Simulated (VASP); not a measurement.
Runs of VASP 6.6.1 on WS2. Symmetry: Fm-3m, No. 225, cubic system. The conventional cell has a = 6.016 Å, b = 6.016 Å, c = 6.016 Å, α = 90.00°, β = 90.00°, γ = 90.00°. Within 3.4 Å of W (site symmetry m-3m) lie 8 S at 2.60 Å. S (site symmetry -43m) has 4 W at 2.60 Å and 6 S at 3.01 Å within 3.4 Å. 

```csv
fixed moment (μB),pressure (GPa),moment (μB)
-,-3.4,1.96
2.2,-2.8,2.20
0.5,(a),0.50
2.0,-3.4,2.00
```

Alike in all rows: task single point; level LDA+U; potentials or basis VASP PAW LDA potentials, release 64 (W_sv, S); spin collinear; W d U = 7.0 eV, J = 0.5 eV; cell as given; k mesh 6 × 6 × 6; cutoff (eV) 500; smearing gaussian 0.05 eV.

Problem. Estimate the missing entries.

Solution. (a) -8.5.

Caveats: the cell stands under tension (at least some runs); the total moment is fixed, so each spin has its own Fermi level and the state may be an excited one (at least some runs).

Time and hardware: 4 timed runs behind this (LDA+U single point; inputs of 3 atoms) needed 24 to 69 s of wall time each, on one MPI rank of Intel Xeon (Emerald Rapids) or Intel Xeon 8481C. The hosts were shared with other jobs, which can slow a run.
